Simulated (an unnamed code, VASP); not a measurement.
**Two plane-wave programs on Mg**

```
Mg
1.0
     3.14652    0.00000    0.00000
    -1.57326    2.72496    0.00000
     0.00000    0.00000    5.04921
Mg
2
Direct
  0.33333 0.66667 0.25000
  0.66667 0.33333 0.75000
```

Alike in both runs: functional LDA; k mesh 12 × 12 × 8; occupations fermi-dirac, width 0.15 eV; no spin polarisation.

The unnamed code relaxed the structure, and its values are those at the end. VASP's run is a single point on that final structure, the one shown.

|  | VASP | unnamed code |
| --- | --- | --- |
| version | VASP 6.6.1 | unnamed code |
| potentials or method | VASP PAW LDA potentials, release 64 (Mg), cutoff 520 eV | scalar-relativistic, plane waves, PAW |
| valence electrons in the cell | 4 | 20 |

```csv
,VASP,unnamed code,unnamed code less VASP
gap on the k mesh at the Fermi level (eV),none,none,-
pressure (GPa),-0.3,0.0,+0.33
```

LDA's correlation is that of Perdew and Zunger in VASP and of Perdew and Wang (1992) in the unnamed code. A gap of «none» marks a metal or a gap that the smearing closes. VASP's potentials hold 4 valence electrons a cell and the unnamed code's 20, so a difference there can come from the potentials and not from the codes.

Cost of the runs:

|  | unnamed code | VASP |
| --- | --- | --- |
| wall time | 2.8 s | not given |
| run on | 4 threads | 1 core |
| processor | Arm Neoverse V2 | AMD EPYC 7R13 (Zen 3) |
| launch command | `dft run input.yaml --threads 4 --pin off --max-ram 10240MiB --backend cpu --events-out ev --progress --plain --runs-dir out` | `mpirun -np 1 vasp_std > vasp.out` |

Each run was timed once on a shared host, so it is rough. The unnamed code's time covers its whole relaxation, of 4 steps. The unnamed code was a development build.
